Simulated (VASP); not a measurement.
# SnSe (Fm-3m) in VASP: a series of runs

Runs on SnSe. Level: LDA. Tasks: single point, relaxation of cell and atoms.

All numbers are computed with VASP 6.6.1; they aren't measurements. Logs are shortened: lines on timing, memory, paths and dates and some standing lists are left out, and cuts for length are marked.

**1. The cell of the first run**

Symmetry: Fm-3m, No. 225, cubic system. Conventional cell: a = 5.564 Å, b = 5.564 Å, c = 5.564 Å, α = 90.00°, β = 90.00°, γ = 90.00°. Sn (site symmetry m-3m) has 6 Se at 2.78 Å within 3.7 Å. Se (site symmetry m-3m) has 6 Sn at 2.78 Å within 3.7 Å.

**2. Single point, LDA**

File INCAR:

```
  PREC = Accurate
  ENCUT = 500
  EDIFF = 1E-6
  ISMEAR = 0
  SIGMA = 0.01
  LREAL = F
  LASPH = T
  NELM = 120
  ALGO = Normal
  ISIF = 2
  LWAVE = F
  LCHARG = F
  GGA = CA
  NBANDS = 17
  GGA_COMPAT = F
```

File KPOINTS:

```
Automatic mesh
0
Gamma
  12 12 12
```

File POSCAR:

```
SnSe
1.0
    0.0000000000      2.7820868707      2.7820868707
    2.7820868707      0.0000000000      2.7820868707
    2.7820868707      2.7820868707      0.0000000000
Sn Se
1 1
Direct
    0.0000000000      0.0000000000      0.0000000000
    0.5000000000      0.5000000000      0.5000000000
```

Potentials or basis: VASP PAW LDA potentials, release 64 (Sn_d, Se).

Run with:

```
> cat potpaw_LDA.64/Sn_d/POTCAR potpaw_LDA.64/Se/POTCAR > POTCAR
> mpirun -np 1 vasp_std > vasp.out
```

OUTCAR:

```text
PREC = Accurate
   ENCUT = 500
   EDIFF = 1E-6
   ISMEAR = 0
   LREAL = F
   LASPH = T
   NELM = 120
   ISIF = 2
   GGA = CA

 ion  position               nearest neighbor table
   1  0.000  0.000  0.000-   2 2.78   2 2.78   2 2.78   2 2.78   2 2.78   2 2.78
   2  0.500  0.500  0.500-   1 2.78   1 2.78   1 2.78   1 2.78   1 2.78   1 2.78

  LATTYP: Found a face centered cubic cell.
 ALAT       =     5.5641737414

  Lattice vectors:

 A1 = (   0.0000000000,   2.7820868707,   2.7820868707)
 A2 = (   2.7820868707,   0.0000000000,   2.7820868707)
 A3 = (   2.7820868707,   2.7820868707,   0.0000000000)

Analysis of symmetry for initial positions (statically):
=====================================================================
 Subroutine PRICEL returns:
 Original cell was already a primitive cell.

 Routine SETGRP: Setting up the symmetry group for a
 face centered cubic supercell.

 Subroutine GETGRP returns: Found 48 space group operations
 (whereof 48 operations were pure point group operations)
 out of a pool of 48 trial point group operations.

The static configuration has the point symmetry O_h .

Analysis of symmetry for dynamics (positions and initial velocities):
=====================================================================
 Subroutine PRICEL returns:
 Original cell was already a primitive cell.

 Routine SETGRP: Setting up the symmetry group for a
 face centered cubic supercell.

 Subroutine GETGRP returns: Found 48 space group operations
 (whereof 48 operations were pure point group operations)
 out of a pool of 48 trial point group operations.

The dynamic configuration has the point symmetry O_h .

 Subroutine INISYM returns: Found 48 space group operations
 (whereof 48 operations are pure point group operations),
 and found     1 'primitive' translations

----------------------------------------------------------------------------------------

                                     Primitive cell

  volume of cell :      43.0667

  direct lattice vectors                    reciprocal lattice vectors
     0.000000000  2.782086871  2.782086871    -0.179721203  0.179721203  0.179721203
     2.782086871  0.000000000  2.782086871     0.179721203 -0.179721203  0.179721203
     2.782086871  2.782086871  0.000000000     0.179721203  0.179721203 -0.179721203

[... 73 lines left out ...]
 SYSTEM =  unknown system
   PREC   = accura    normal or accurate (medium, high low for compatibility)
   ISTART =      0    job   : 0-new  1-cont  2-samecut
   ICHARG =      2    charge: 1-file 2-atom 10-const
   ISPIN  =      1    spin polarized calculation?
   LNONCOLLINEAR =      F non collinear calculations
   LSORBIT =      F    spin-orbit coupling
   LASPH  =      T    aspherical Exc in radial PAW
   ENCUT  =  500.0 eV  36.75 Ry    6.06 a.u.   7.17  7.17  7.17*2*pi/ulx,y,z
   NELM   =    120;   NELMIN=  2; NELMDL= -5     # of ELM steps
   EDIFF  = 0.1E-05   stopping-criterion for ELM
   LREAL  =      F    real-space projection
[... 7 lines left out ...]
   TEBEG  =    0.0;   TEEND  =   0.0 temperature during run
   PSTRESS=    0.0 pullay stress
   NELECT =      20.0000    total number of electrons
   NUPDOWN=      -1.0000    fix difference up-down
   EMIN   =  10.00;   EMAX   =-10.00  energy-range for DOS
   EFERMI =   0.00;   METHOD = LEGACY
   ISMEAR =     0;   SIGMA  =   0.01  broadening in eV -4-tet -1-fermi 0-gaus
   EFERMI_NEDOS =   21; number of points for ismear=-14 and -15
   IALGO  =     38    algorithm
   IMIX   =      4    mixing-type and parameters
     AMIX     =   0.40;   BMIX     =  1.00
     AMIX_MAG =   1.60;   BMIX_MAG =  1.00
  volume/ion in A,a.u.               =      21.53       145.31
  Fermi-wavevector in a.u.,A,eV,Ry     =   1.267761  2.395721 21.867537  1.607219
  Thomas-Fermi vector in A             =   2.400892
   LORBIT       =      0    0 simple, 1 ext, 2 COOP (PROOUT), +10 PAW based schemes
   GGA     = CA    functional components
   LHFCALC =     F    Hartree Fock is set to
   AEXX    =    0.0000 exact exchange contribution
   IVDW    =     0    specifies the selected vdW correction
   LEPSILON=     F    determine dielectric tensor
   LRPA    =     F    only Hartree local field effects (RPA)
 non-spin polarized calculation
 Gauss-broadening in eV      SIGMA  =   0.01
  energy-cutoff  :      500.00
  volume of cell :       43.07
 maximum number of plane-waves:      1113
 NGX is ok and might be reduce to    30

 number of electron      20.0000008 magnetization

 Free energy of the ion-electron system (eV)
  ---------------------------------------------------
  ext. energy  EPLUGINS =         0.00000000
  ---------------------------------------------------
  free energy    TOTEN  =        -9.15795246 eV

  energy without entropy =       -9.15795246  energy(sigma->0) =       -9.15795246

 E-fermi :   8.7701     XC(G=0): -10.9692

 val. band max:        8.7251706740   @ k =  -0.2500   0.1667   0.0000
 cond. band min:       8.8367164622   @ k =  -0.4167   0.0833   0.0000
 fundamental gap:      0.1115457882
 Fermi energy:         8.7700924209

 k-point     1 :       0.0000    0.0000    0.0000
  band No.  band energies     occupation
      1     -13.1963      2.00000
      2     -13.1963      2.00000
      3     -13.1799      2.00000
      4     -13.1799      2.00000
      5     -13.1799      2.00000
      6      -7.3317      2.00000
[... 457 lines left out ...]
      4     -13.1537      2.00000
      5     -13.1469      2.00000
      6      -5.6139      2.00000
[... 9 lines left out ...]
     16      17.7579      0.00000
     17      20.8860      0.00000

 [... further k-points ...]

------------------------ aborting loop because EDIFF is reached ----------------------------------------

  FORCE on cell =-STRESS in cart. coord.  units (eV):
  Direction    XX          YY          ZZ          XY          YZ          ZX
  --------------------------------------------------------------------------------------
  -------------------------------------------------------------------------------------
  Total        4.1069588      4.1069588      4.1069588      0.0000000      0.0000000     -0.0000000
  in kB      152.7878701    152.7878701    152.7878701      0.0000000      0.0000000     -0.0000000
  external PRESSURE =     152.7878701 kB  Pullay stress =       0.0000000 kB

 VOLUME and BASIS-vectors are now :
 -----------------------------------------------------------------------------
  energy-cutoff  :      500.00
  volume of cell :       43.07
      direct lattice vectors                 reciprocal lattice vectors
     0.000000000  2.782086871  2.782086871    -0.179721203  0.179721203  0.179721203
     2.782086871  0.000000000  2.782086871     0.179721203 -0.179721203  0.179721203
     2.782086871  2.782086871  0.000000000     0.179721203  0.179721203 -0.179721203

 POSITION                                       TOTAL-FORCE (eV/Angst)
 -----------------------------------------------------------------------------------
      0.00000      0.00000      0.00000         0.000000     -0.000000      0.000000
      2.78209      2.78209      2.78209         0.000000      0.000000     -0.000000
 -----------------------------------------------------------------------------------
    total drift:                               -0.000000      0.000000      0.000000

  FREE ENERGIE OF THE ION-ELECTRON SYSTEM (eV)
  ---------------------------------------------------
  free  energy   TOTEN  =        -9.1579524620 eV

  energy  without entropy=       -9.1579524620  energy(sigma->0) =       -9.15795246
```

OSZICAR:

```text
N       E                     dE             d eps       ncg     rms          rms(c)
DAV:   1     0.133850062592E+03    0.13385E+03   -0.97082E+03  2476   0.155E+03
DAV:   2     0.294194705536E+01   -0.13091E+03   -0.12664E+03  2618   0.359E+02
DAV:   3    -0.898482351831E+01   -0.11927E+02   -0.11795E+02  2990   0.931E+01
DAV:   4    -0.927066397460E+01   -0.28584E+00   -0.28566E+00  2937   0.148E+01
DAV:   5    -0.927795978394E+01   -0.72958E-02   -0.72952E-02  3521   0.238E+00    0.511E+00
DAV:   6    -0.917140716231E+01    0.10655E+00   -0.18737E-01  3651   0.309E+00    0.316E+00
DAV:   7    -0.915949268896E+01    0.11914E-01   -0.54076E-02  3223   0.119E+00    0.969E-01
DAV:   8    -0.915798512949E+01    0.15076E-02   -0.60385E-03  3327   0.697E-01    0.102E-01
DAV:   9    -0.915795197902E+01    0.33150E-04   -0.43024E-04  3286   0.214E-01    0.625E-02
DAV:  10    -0.915795241449E+01   -0.43547E-06   -0.31485E-05  2841   0.371E-02    0.143E-02
DAV:  11    -0.915795246202E+01   -0.47530E-07   -0.60232E-06  3236   0.208E-02
   1 F= -.91579525E+01 E0= -.91579525E+01  d E =-.134955E-12
```

It took 26 s on 1 thread of Intel Xeon 8481C, shared host; peak memory 0.18 GiB.

What came out:

```yaml
Free_energy: -9.1580 eV
Pressure: 15.3 GPa
Band_gap_on_the_k_mesh: 0.11 eV (least direct gap 0.39 eV)
```

Levels at points of the mesh, in eV from the valence-band top:
```csv
k point,band 7,band 8,band 9,band 10,band 11,band 12,band 13,band 14
"(0.00, 0.00, 0.00)",-4.56,-3.22,-3.22,-3.22,4.82,4.82,4.82,5.25
"(0.50, 0.00, 0.00)",-9.87,-2.87,-2.87,-0.60,0.65,0.65,1.25,8.57
"(0.50, 0.50, 0.00)",-7.61,-6.53,-5.18,-5.18,1.81,6.37,6.37,7.20
```

Caveat: the cell stands under pressure; semilocal functionals underestimate gaps, and a narrow one can read as zero; spin-orbit coupling is left out, which moves the levels of the heavy elements.

**3. Relaxation of cell and atoms, LDA, target pressure 3 GPa, at which the enthalpy is minimised**

This run uses another cell than the first one, of 25.57 Å³/atom.

File INCAR:

```
SYSTEM = SnSe
  PREC = Accurate
  ENCUT = 500
  EDIFF = 1E-7
  ISMEAR = 0
  SIGMA = 0.01
  LREAL = .FALSE.
  LASPH = .TRUE.
  NELM = 120
  ALGO = Normal
  ISIF = 3
  LWAVE = .FALSE.
  LCHARG = .FALSE.
  IBRION = 2
  NSW = 80
  EDIFFG = -0.001
  PSTRESS = 30.0
  GGA_COMPAT = .FALSE.
  NELMIN = 4
```

File KPOINTS:

```
Automatic mesh
0
G
  8 8 8
  0 0 0
```

File POSCAR:

```
SnSe
1.0
    0.0000000000      2.9462619182      2.9462619182
    2.9462619182      0.0000000000      2.9462619182
    2.9462619182      2.9462619182      0.0000000000
Sn Se
1 1
Direct
    0.0000000000      0.0000000000      0.0000000000
    0.5000000000      0.5000000000      0.5000000000
```

Potentials or basis: VASP PAW LDA potentials, release 64 (Sn_d, Se).

Run with:

```
> cat potpaw_LDA.64/Sn_d/POTCAR potpaw_LDA.64/Se/POTCAR > POTCAR
> mpirun -np 1 vasp_std > vasp.out
```

Run time: 46 s. Hardware: 1 thread of Intel Xeon 8481C, shared host; peak memory 0.16 GiB.

The run converged. Its results:

- Free energy: -9.4895 eV
- Relaxed volume: 24.50 Å³/atom
- Relaxed cell: a = 4.107 Å, b = 4.107 Å, c = 4.107 Å, α = 60.00°, β = 60.00°, γ = 60.00°
- Space group after relaxing (to 0.1 Å): Fm-3m (No. 225)
- Energy change on relaxing (the run minimises the enthalpy): +10.1 meV/atom
- Ionic steps: 6
- Pressure after relaxing: 3.0 GPa
- Band gap on the k mesh: 0.70 eV (least direct gap 0.89 eV)

Step by step:
```csv
step,energy change (eV),largest force (eV/Å),pressure (GPa),volume (Å³)
1,0.0000,0.0000,0.11,51.15
2,0.0494,0.0000,4.90,47.81
3,0.0201,0.0000,2.99,49.00
4,0.0209,0.0000,3.05,48.96
5,0.0200,0.0000,2.99,49.01
6,0.0202,0.0000,2.99,49.00
```

Final structure:
```
Sn Se
1.0
     0.00000    2.90440    2.90440
     2.90440    0.00000    2.90440
     2.90440    2.90440    0.00000
Sn Se
1 1
Direct
  0.00000 0.00000 0.00000
  0.50000 0.50000 0.50000
```

Levels at points of the mesh, in eV from the valence-band top:
| k point | band 8 | band 9 | band 10 | band 11 | band 12 | band 13 |
| --- | --- | --- | --- | --- | --- | --- |
| (0.00, 0.00, 0.00) | -2.46 | -2.46 | -2.46 | 4.65 | 4.65 | 4.65 |
| (0.50, 0.00, 0.00) | -2.17 | -2.17 | -0.15 | 0.98 | 1.13 | 1.13 |
| (0.50, 0.50, 0.00) | -6.12 | -4.13 | -4.13 | 2.64 | 5.90 | 5.90 |

Caveat: the cell is relaxed towards a set pressure, so the run minimises the enthalpy, not the energy; semilocal functionals underestimate gaps, and a narrow one can read as zero; spin-orbit coupling is left out, which moves the levels of the heavy elements. LDA usually gives volumes a few per cent too small.

**4. Single point, LDA**

This run uses another cell than the first one, of 23.54 Å³/atom.

File INCAR:

```
  ALGO = Normal
  EDIFF = 1E-6
  ENCUT = 500
  GGA = CA
  GGA_COMPAT = False
  ISIF = 2
  ISMEAR = 0
  LASPH = True
  LCHARG = False
  LREAL = False
  LWAVE = False
  NBANDS = 17
  NELM = 120
  PREC = Accurate
  SIGMA = 0.01
```

File KPOINTS:

```
k-points
0
Gamma
  8 8 8
```

File POSCAR:

```
SnSe
1.0
    0.0000000000      2.8661104795      2.8661104795
    2.8661104795      0.0000000000      2.8661104795
    2.8661104795      2.8661104795      0.0000000000
Sn Se
1 1
Direct
    0.0000000000      0.0000000000      0.0000000000
    0.5000000000      0.5000000000      0.5000000000
```

Run with:

```
> cat potpaw_LDA.64/Sn_d/POTCAR potpaw_LDA.64/Se/POTCAR > POTCAR
> mpirun -np 1 vasp_std > vasp.out
```

Wall time 13 s (1 thread of Intel Xeon 8481C, shared host); peak memory 0.16 GiB.

Results (log left out):

* Free energy: -9.4345 eV
* Pressure: 6.2 GPa
* Band gap on the k mesh: 0.64 eV (least direct gap 0.79 eV)

Levels at points of the mesh, in eV from the valence-band top:
| k point | band 6 | band 7 | band 8 | band 9 | band 10 | band 11 | band 12 | band 13 | band 14 | band 15 |
| --- | --- | --- | --- | --- | --- | --- | --- | --- | --- | --- |
| (0.00, 0.00, 0.00) | -15.05 | -4.73 | -2.69 | -2.69 | -2.69 | 4.70 | 4.70 | 4.70 | 5.61 | 5.61 |
| (0.50, 0.00, 0.00) | -13.75 | -9.03 | -2.38 | -2.38 | -0.28 | 0.99 | 0.99 | 1.05 | 8.51 | 10.33 |
| (0.50, 0.50, 0.00) | -13.30 | -6.64 | -6.24 | -4.44 | -4.44 | 2.39 | 6.04 | 6.04 | 6.79 | 10.93 |

Caveat: the cell stands under pressure; semilocal functionals underestimate gaps, and a narrow one can read as zero; spin-orbit coupling is left out, which moves the levels of the heavy elements. A k mesh can miss the band edges.

**5. The runs side by side**

| task | cell | k mesh | gap on the mesh (eV) | pressure (GPa) |
| --- | --- | --- | --- | --- |
| single point | a = 3.934 Å, angles 60.0°, 2 atoms | 12 × 12 × 12 | 0.11 | 15.3 |
| relaxation of cell and atoms | relaxed to 3 GPa from a = 4.167 Å, angles 60.0°, 2 atoms | 8 × 8 × 8 | 0.70 | 3.0 |
| single point | a = 4.053 Å, angles 60.0°, 2 atoms | 8 × 8 × 8 | 0.64 | 6.2 |

Alike in all rows: level LDA; potentials or basis VASP PAW LDA potentials, release 64 (Sn_d, Se); no spin polarisation; cutoff (eV) 500; smearing gaussian 0.01 eV.

Caveats: semilocal functionals underestimate gaps, and a narrow one can read as zero; spin-orbit coupling is left out, which moves the levels of the heavy elements; the cell stands under pressure (at least some runs); the cell is relaxed towards a set pressure, so the run minimises the enthalpy, not the energy (at least some runs).

Total energies depend on the potentials used, so only differences within one code and one set of settings carry meaning.
